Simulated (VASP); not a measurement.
Write the native input for VASP 6.6.1 that does the following.

```yaml
Task: single point
Functional: r2SCAN
Potentials_or_basis: VASP PAW PBE potentials, release 64 (W_sv, Se)
Cutoff: 520 eV
k_mesh: 6 × 6 × 1
Occupations: gaussian, width 0.01 eV
Spin: no spin polarisation
Dipole_correction: yes
Further_INCAR_settings: ALGO = Normal; EDIFF = 1e-07; NBANDS = 20
```

The system is WSe2, a slab with vacuum.

```
W Se
1.0
     3.31442    0.00000    0.00000
    -1.65721    2.87037    0.00000
     0.00000    0.00000   31.23778
W Se
1 2
Direct
  0.33333 0.66667 0.28811
  0.66667 0.33333 0.34128
  0.66667 0.33333 0.23494
```

The input as run:

POSCAR

```
WSe2
1.0
    3.3144224330      0.0000000000      0.0000000000
   -1.6572112165      2.8703740259      0.0000000000
    0.0000000000      0.0000000000     31.2377754424
W Se
1 2
Direct
    0.3333333333      0.6666666667      0.2881127056
    0.6666666667      0.3333333333      0.3412818168
    0.6666666667      0.3333333333      0.2349435944
```

INCAR.step1

```
SYSTEM = WSe2
  PREC = Accurate
  ENCUT = 520
  ISMEAR = 0
  SIGMA = 0.01
  LREAL = .FALSE.
  LASPH = .TRUE.
  NELM = 100
  LDIPOL = .TRUE.
  IDIPOL = 3
  DIPOL = 0.5 0.5 0.288
  NBANDS = 20
  GGA = PE
  ALGO = Normal
  EDIFF = 1E-4
  LWAVE = .TRUE.
  LCHARG = .FALSE.
```

INCAR.step2

```
SYSTEM = WSe2
  PREC = Accurate
  ENCUT = 520
  EDIFF = 1E-7
  ISMEAR = 0
  SIGMA = 0.01
  LREAL = .FALSE.
  LASPH = .TRUE.
  NELM = 100
  ALGO = Normal
  ISIF = 2
  LWAVE = .FALSE.
  LCHARG = .FALSE.
  LDIPOL = .TRUE.
  IDIPOL = 3
  DIPOL = 0.5 0.5 0.288
  METAGGA = R2SCAN
  LMIXTAU = .TRUE.
  NBANDS = 20
  ISTART = 1
```

KPOINTS

```
regular mesh
0
G
  6 6 1
  0 0 0
```

Potentials or basis: VASP PAW PBE potentials, release 64 (W_sv, Se).

The run is started by

```sh
$ cat potpaw_PBE.64/W_sv/POTCAR potpaw_PBE.64/Se/POTCAR > POTCAR
$ cp INCAR.step1 INCAR
$ mpirun -np 1 vasp_std > vasp.out
$ cp INCAR.step2 INCAR
$ mpirun -np 1 vasp_std > vasp.out
```

It gave:

```yaml
Largest_force: 0.049 eV/Å
Band_gap_on_the_k_mesh: 1.64 eV
```

Caveat: the PAW data sets were made with another functional, which shifts forces and pressure a little; spin-orbit coupling is left out, which moves the levels of the heavy elements.

Run time: 3.4 min on 1 thread of Intel(R) Xeon(R) 6975P-C (Granite Rapids), with other jobs on the host, peak memory 0.51 GiB.
